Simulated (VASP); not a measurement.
# C4N (Im-3m) in VASP: single point with PBE

Aim: the single point of C4N with PBE.

All numbers are computed with VASP 6.6.1; they aren't measurements. Logs are shortened: lines on timing, memory, paths and dates and some standing lists are left out, and cuts for length are marked.

### 1 The cell of the first run

Symmetry: Im-3m, No. 229, cubic system. The conventional cell has a = 4.937 Å, b = 4.937 Å, c = 4.937 Å, α = 90.00°, β = 90.00°, γ = 90.00°. C (site symmetry -3m) has 2 N at 2.14 Å and 6 C at 2.47 Å within 2.8 Å. Within 2.8 Å of N (site symmetry m-3m) lie 8 C at 2.14 Å.

The cell was generated, and may not be a known phase.

### 2 Single point, PBE, collinear spin, ferromagnetic start

INCAR reads:

```
SYSTEM = C4N
PREC     = Accurate       ! precision mode
ENCUT    = 600            ! plane-wave cutoff, eV
EDIFF    = 1E-6           ! SCF threshold, eV
ISMEAR   = 0              ! smearing method
SIGMA    = 0.1            ! smearing width, eV
LREAL    = .False.        ! projectors in reciprocal space
LASPH    = .True.         ! aspherical terms in the spheres
NELM     = 200            ! most SCF steps
ALGO     = Normal         ! electronic algorithm
ISIF     = 2              ! what is computed and relaxed
LWAVE    = .False.        ! write WAVECAR
LCHARG   = .False.        ! write CHGCAR
ISPIN    = 2              ! spin polarisation
MAGMOM   = 1 1 1 1 1      ! initial moments
LORBIT   = 11             ! projections on sites
GGA      = PE             ! functional
NBANDS   = 22             ! bands
GGA_COMPAT= .False.
```

KPOINTS reads:

```
regular mesh
0
Gamma
  6 6 6
  0 0 0
```

POSCAR reads:

```
C4N
1.0
   -2.4686644100      2.4686644100      2.4686644100
    2.4686644100     -2.4686644100      2.4686644100
    2.4686644100      2.4686644100     -2.4686644100
C N
4 1
Direct
    0.0000000000      0.0000000000      0.5000000000
    0.0000000000      0.5000000000      0.0000000000
    0.5000000000      0.0000000000      0.0000000000
    0.5000000000      0.5000000000      0.5000000000
    0.0000000000      0.0000000000      0.0000000000
```

Potentials or basis: VASP PAW PBE potentials, release 64 (C, N).

Run with:

```console
cat potpaw_PBE.64/C/POTCAR potpaw_PBE.64/N/POTCAR > POTCAR
mpirun -np 1 vasp_std > vasp.out
```

OUTCAR:

```text
SYSTEM = C4N
   PREC = Accurate
   ENCUT = 600
   EDIFF = 1E-6
   ISMEAR = 0
   LREAL = .False.
   LASPH = .True.
   NELM = 200
   ISIF = 2
   ISPIN = 2
   LORBIT = 11
   GGA = PE

 ion  position               nearest neighbor table
   1  0.000  0.000  0.500-
   2  0.000  0.500  0.000-
   3  0.500  0.000  0.000-
   4  0.500  0.500  0.500-
   5  0.000  0.000  0.000-

  LATTYP: Found a body centered cubic cell.
 ALAT       =     4.9373288200

  Lattice vectors:

 A1 = (  -2.4686644100,   2.4686644100,   2.4686644100)
 A2 = (   2.4686644100,  -2.4686644100,   2.4686644100)
 A3 = (   2.4686644100,   2.4686644100,  -2.4686644100)

Analysis of symmetry for initial positions (statically):
=====================================================================
 Subroutine PRICEL returns:
 Original cell was already a primitive cell.

 Routine SETGRP: Setting up the symmetry group for a
 body centered cubic supercell.

 Subroutine GETGRP returns: Found 48 space group operations
 (whereof 48 operations were pure point group operations)
 out of a pool of 48 trial point group operations.

The static configuration has the point symmetry O_h .

Analysis of symmetry for dynamics (positions and initial velocities):
=====================================================================
 Subroutine PRICEL returns:
 Original cell was already a primitive cell.

 Routine SETGRP: Setting up the symmetry group for a
 body centered cubic supercell.

 Subroutine GETGRP returns: Found 48 space group operations
 (whereof 48 operations were pure point group operations)
 out of a pool of 48 trial point group operations.

The dynamic configuration has the point symmetry O_h .

Analysis of structural, dynamic, and magnetic symmetry:
=====================================================================
 Subroutine PRICEL returns:
 Original cell was already a primitive cell.

 Routine SETGRP: Setting up the symmetry group for a
 body centered cubic supercell.

 Subroutine GETGRP returns: Found 48 space group operations
 (whereof 48 operations were pure point group operations)
 out of a pool of 48 trial point group operations.

The overall configuration has the point symmetry O_h .

 Subroutine INISYM returns: Found 48 space group operations
 (whereof 48 operations are pure point group operations),
 and found     1 'primitive' translations

----------------------------------------------------------------------------------------

                                     Primitive cell

  volume of cell :      60.1792

  direct lattice vectors                    reciprocal lattice vectors
    -2.468664410  2.468664410  2.468664410     0.000000000  0.202538667  0.202538667
     2.468664410 -2.468664410  2.468664410     0.202538667  0.000000000  0.202538667
     2.468664410  2.468664410 -2.468664410     0.202538667  0.202538667  0.000000000

  length of vectors
     4.275852185  4.275852185  4.275852185     0.286432930  0.286432930  0.286432930

  position of ions in fractional coordinates (direct lattice)
     0.000000000  0.000000000  0.500000000
     0.000000000  0.500000000  0.000000000
     0.500000000  0.000000000  0.000000000
     0.500000000  0.500000000  0.500000000
     0.000000000  0.000000000  0.000000000

  ion indices of the primitive-cell ions
   primitive index   ion index
                 1           1
                 2           2
                 3           3
                 4           4
                 5           5

----------------------------------------------------------------------------------------

 KPOINTS: regular mesh

Automatic generation of k-mesh.
 Grid dimensions read from file:
 generate k-points for:    6    6    6

 Generating k-lattice:

  Cartesian coordinates                     Fractional coordinates (reciprocal lattice)
     0.000000000  0.033756445  0.033756445     0.166666667  0.000000000  0.000000000
     0.033756445  0.000000000  0.033756445     0.000000000  0.166666667  0.000000000
     0.033756445  0.033756445  0.000000000     0.000000000  0.000000000  0.166666667

  Length of vectors
     0.047738822  0.047738822  0.047738822

  Shift w.r.t. Gamma in fractional coordinates (k-lattice)
     0.000000000  0.000000000  0.000000000

 Subroutine IBZKPT returns following result:
 ===========================================

 Found     16 irreducible k-points:

 Following reciprocal coordinates:
            Coordinates               Weight
  0.000000  0.000000  0.000000      1.000000
  0.166667  0.000000  0.000000     12.000000
  0.333333  0.000000  0.000000     12.000000
  0.500000  0.000000  0.000000      6.000000
  0.166667  0.166667  0.000000     24.000000
  0.333333  0.166667 -0.000000     48.000000
[... 8 lines left out ...]
  0.500000  0.500000  0.333333     12.000000
  0.500000  0.500000  0.500000      1.000000
   k-points           NKPTS =     16   k-points in BZ     NKDIM =     16   number of bands    NBANDS=     22
   number of dos      NEDOS =    301   number of ions     NIONS =      5
   total plane-waves  NPLWV =  46656
   dimension x,y,z NGX =    36 NGY =   36 NGZ =   36
   dimension x,y,z NGXF=    72 NGYF=   72 NGZF=   72
   ions per type =               4   1
   NGX,Y,Z   is equivalent  to a cutoff of  14.00, 14.00, 14.00 a.u.
   NGXF,Y,Z  is equivalent  to a cutoff of  27.99, 27.99, 27.99 a.u.
 SYSTEM =  C4N
   PREC   = accura    normal or accurate (medium, high low for compatibility)
   ISTART =      0    job   : 0-new  1-cont  2-samecut
   ICHARG =      2    charge: 1-file 2-atom 10-const
   ISPIN  =      2    spin polarized calculation?
   LNONCOLLINEAR =      F non collinear calculations
   LSORBIT =      F    spin-orbit coupling
   LASPH  =      T    aspherical Exc in radial PAW
   ENCUT  =  600.0 eV  44.10 Ry    6.64 a.u.   8.54  8.54  8.54*2*pi/ulx,y,z
   NELM   =    200;   NELMIN=  2; NELMDL= -5     # of ELM steps
   EDIFF  = 0.1E-05   stopping-criterion for ELM
   LREAL  =      F    real-space projection
   EDIFFG = 0.1E-04   stopping-criterion for IOM
   NSW    =      0    number of steps for IOM
   IBRION =     -1    ionic relax: 0-MD 1-quasi-New 2-CG
   NFREE  =      0    steps in history (QN), initial steepest desc. (CG)
   ISIF   =      2    stress and relaxation
   ISYM   =      2    0-nonsym 1-usesym 2-fastsym
   POTIM  = 0.5000    time-step for ionic-motion
   TEBEG  =    0.0;   TEEND  =   0.0 temperature during run
   PSTRESS=    0.0 pullay stress
   NELECT =      21.0000    total number of electrons
   NUPDOWN=      -1.0000    fix difference up-down
   EMIN   =  10.00;   EMAX   =-10.00  energy-range for DOS
   EFERMI =   0.00;   METHOD = LEGACY
   ISMEAR =     0;   SIGMA  =   0.10  broadening in eV -4-tet -1-fermi 0-gaus
   EFERMI_NEDOS =   21; number of points for ismear=-14 and -15
   IALGO  =     38    algorithm
   IMIX   =      4    mixing-type and parameters
     AMIX     =   0.40;   BMIX     =  1.00
     AMIX_MAG =   1.60;   BMIX_MAG =  1.00
  volume/ion in A,a.u.               =      12.04        81.22
  Fermi-wavevector in a.u.,A,eV,Ry     =   1.152566  2.178034 18.074099  1.328409
  Thomas-Fermi vector in A             =   2.289216
   LORBIT       =     11    0 simple, 1 ext, 2 COOP (PROOUT), +10 PAW based schemes
   GGA     = PE    functional components
   LHFCALC =     F    Hartree Fock is set to
   AEXX    =    0.0000 exact exchange contribution
   IVDW    =     0    specifies the selected vdW correction
   LEPSILON=     F    determine dielectric tensor
   LRPA    =     F    only Hartree local field effects (RPA)
 spin polarized calculation
 Gauss-broadening in eV      SIGMA  =   0.10
  energy-cutoff  :      600.00
  volume of cell :       60.18
 maximum number of plane-waves:      2022
 NGX is ok and might be reduce to    36

 number of electron      20.9999999 magnetization      -0.0036886

 number of electron      20.9999999 magnetization       0.0004399

 Free energy of the ion-electron system (eV)
  ---------------------------------------------------
  ext. energy  EPLUGINS =         0.00000000
  ---------------------------------------------------
  free energy    TOTEN  =       -21.56835078 eV

  energy without entropy =      -21.54881022  energy(sigma->0) =      -21.55858050

 E-fermi :   1.6620     XC(G=0): -10.1061

 val. band max:        1.6392560249   @ k =  -0.3333   0.5000   0.1667
 cond. band min:       1.7661891311   @ k =   0.3333   0.0000   0.0000
 fundamental gap:      0.1269331062
 Fermi energy:         1.6620383512

 spin component 1

 k-point     1 :       0.0000    0.0000    0.0000
  band No.  band energies     occupation
      1     -13.8998      1.00000
      2      -6.8472      1.00000
      3      -5.0957      1.00000
      4      -5.0957      1.00000
      5      -5.0957      1.00000
      6      -3.6922      1.00000
[... 373 lines left out ...]
      5      -2.5383      1.00000
      6      -2.4412      1.00000
[... 14 lines left out ...]
     21      17.1172      0.00000
     22      17.1172      0.00000
 Fermi energy:         1.6620383512

 spin component 2

 k-point     1 :       0.0000    0.0000    0.0000
  band No.  band energies     occupation
      1     -13.8999      1.00000
      2      -6.8472      1.00000
      3      -5.0954      1.00000
      4      -5.0954      1.00000
      5      -5.0954      1.00000
      6      -3.6922      1.00000
[... 374 lines left out ...]
      6      -2.4411      1.00000
[... 14 lines left out ...]
     21      17.1172      0.00000
     22      17.1173      0.00000

------------------------ aborting loop because EDIFF is reached ----------------------------------------

  FORCE on cell =-STRESS in cart. coord.  units (eV):
  Direction    XX          YY          ZZ          XY          YZ          ZX
  --------------------------------------------------------------------------------------
  -------------------------------------------------------------------------------------
  Total      -10.4551005    -10.4551005    -10.4551005     -0.0000000      0.0000000      0.0000000
  in kB     -278.3509032   -278.3509032   -278.3509032     -0.0000000      0.0000000      0.0000000
  external PRESSURE =    -278.3509032 kB  Pullay stress =       0.0000000 kB

 VOLUME and BASIS-vectors are now :
 -----------------------------------------------------------------------------
  energy-cutoff  :      600.00
  volume of cell :       60.18
      direct lattice vectors                 reciprocal lattice vectors
    -2.468664410  2.468664410  2.468664410     0.000000000  0.202538667  0.202538667
     2.468664410 -2.468664410  2.468664410     0.202538667  0.000000000  0.202538667
     2.468664410  2.468664410 -2.468664410     0.202538667  0.202538667  0.000000000

 POSITION                                       TOTAL-FORCE (eV/Angst)
 -----------------------------------------------------------------------------------
      1.23433      1.23433     -1.23433         0.000000      0.000000     -0.000000
      1.23433     -1.23433      1.23433        -0.000000      0.000000     -0.000000
     -1.23433      1.23433      1.23433        -0.000000      0.000000      0.000000
      1.23433      1.23433      1.23433         0.000000     -0.000000      0.000000
      0.00000      0.00000      0.00000        -0.000000      0.000000     -0.000000
 -----------------------------------------------------------------------------------
    total drift:                               -0.000000     -0.000000      0.000000

  FREE ENERGIE OF THE ION-ELECTRON SYSTEM (eV)
  ---------------------------------------------------
  free  energy   TOTEN  =       -21.5683507782 eV

  energy  without entropy=      -21.5488102203  energy(sigma->0) =      -21.55858050

 total charge

# of ion       s       p       d       tot
------------------------------------------
    1        1.059   0.890   0.000   1.949
    2        1.059   0.890   0.000   1.949
    3        1.059   0.890   0.000   1.949
    4        1.059   0.890   0.000   1.949
    5        1.380   1.946   0.000   3.326
--------------------------------------------------
tot          5.616   5.506   0.000  11.122

 magnetization (x)

# of ion       s       p       d       tot
------------------------------------------
    1        0.000   0.000   0.000   0.000
    2        0.000   0.000   0.000   0.000
    3        0.000   0.000   0.000   0.000
    4        0.000   0.000   0.000   0.000
    5        0.000  -0.000   0.000  -0.000
--------------------------------------------------
tot          0.000   0.000   0.000   0.000
```

Run time: 66 s. Hardware: 1 thread of Intel Xeon 8481C, shared host; peak memory 0.24 GiB.

Results:

```
Free energy                                           : -21.5684 eV
Pressure                                              : -27.8 GPa
Net moment                                            : 0.00 μB per cell
Valence electrons inside the program's atomic spheres : C 1.95; N 3.33
```

Caveat: the cell stands under tension.
